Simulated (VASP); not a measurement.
Wanted: the native input for a VASP 6.6.1 run.

| Quantity | Value |
| --- | --- |
| Task | single point |
| Functional | PBEsol |
| Potentials or basis | VASP PAW PBE potentials, release 64 (Ir) |
| Cutoff | 500 eV |
| k mesh | 9 × 9 × 12 |
| Occupations | fermi-dirac, width 0.05 eV |
| Spin | no spin polarisation |
| Dipole correction | no |
| Further INCAR settings | ALGO = Normal; EDIFF = 1e-06; NBANDS = 20 |

The structure of Ir lies in POSCAR:

```
Ir
1.0
    4.1457865091      0.0000000000      0.0000000000
   -2.0728932545      3.5903564356      0.0000000000
    0.0000000000      0.0000000000      2.5338201952
Ir
3
Direct
    0.0000000000      0.0000000000      0.0000000000
    0.3333333333      0.6666666667      0.5000000000
    0.6666666667      0.3333333333      0.5000000000
```

This isn't the form of Ir at room conditions, which is fcc.

The input as run:

INCAR

```
PREC = Accurate ; ENCUT = 500
EDIFF = 1E-6 ; ISMEAR = -1
SIGMA = 0.05 ; LREAL = F
LASPH = T ; NELM = 120
ALGO = Normal ; ISIF = 2
LWAVE = F ; LCHARG = F
GGA = PS ; NBANDS = 20
GGA_COMPAT = F
```

KPOINTS

```
Automatic mesh
0
Gamma
  9 9 12
```

Potentials or basis: VASP PAW PBE potentials, release 64 (Ir).

The run is started by

```sh
$ cat potpaw_PBE.64/Ir/POTCAR > POTCAR
$ mpirun -np 1 vasp_std > vasp.out
```

It gave:

- Pressure: 74.4 GPa
- Band gap on the k mesh: zero (an odd number of electrons rules out a gap without spin polarisation)

Caveat: the cell stands under pressure; the PAW data sets were made with another functional, which shifts forces and pressure a little; spin-orbit coupling is left out, which moves the levels of the heavy elements.

Wall time 45 s on 1 thread of Intel Xeon 8481C (shared host), peak memory 0.18 GiB.
